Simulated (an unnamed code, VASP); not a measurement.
## Cd3Te2: VASP beside the unnamed code

```xyz
5
Lattice="4.8205 0.0000 0.0000 -2.4102 4.1746 0.0000 0.0000 0.0000 8.1913" Properties=species:S:1:pos:R:3 pbc="T T T"
Cd    0.0000    2.7831    5.1589
Cd    2.4102    1.3915    3.0323
Cd    0.0000    0.0000    0.0000
Te    2.4102    1.3915    6.0843
Te    0.0000    2.7831    2.1070
```

Alike in both runs: functional PBE; k mesh 4 × 4 × 2; occupations gaussian, width 0.2 eV; no spin polarisation.

The unnamed code relaxed the structure, and its values are those at the end. VASP's run is a single point on that final structure, the one shown.

```csv
,VASP,unnamed code
version,VASP 6.6.1,unnamed code
potentials or method,"VASP PAW PBE potentials, release 64 (Cd, Te)","scalar-relativistic, plane waves, PAW"
plane-wave cutoff (eV),520,420
valence electrons in the cell,48,92
```

|  | VASP | unnamed code | unnamed code less VASP |
| --- | --- | --- | --- |
| gap on the k mesh at the Fermi level (eV) | none | none | - |
| pressure (GPa) | 0.1 | 0.0 | -0.11 |
| rms of the force components (eV/Å) | 0.005 | 0.012 | +0.0072 |

A gap of «none» marks a metal or a gap that the smearing closes. VASP's potentials hold 48 valence electrons a cell and the unnamed code's 92, so a difference there can come from the potentials and not from the codes.

The k mesh is coarse, so the values compare programs but aren't converged. Neither program's run includes spin-orbit coupling.

How long it took:

|  | VASP | unnamed code |
| --- | --- | --- |
| wall time | not given | 26 s |
| run on | 1 core | 1 thread |
| processor | Intel Xeon 8259CL | Arm Neoverse V2 |
| launch command | `mpirun -np 1 vasp_std > vasp.out` | `dft run input.yaml --threads 1 --pin off --max-ram 2560MiB --backend cpu --events-out ev --progress --plain --runs-dir out` |

Each run was timed once on a host shared with other jobs, which can slow it. The unnamed code's time covers its whole relaxation, of 6 steps. The unnamed code was a development build. These times show the scale of the cost.
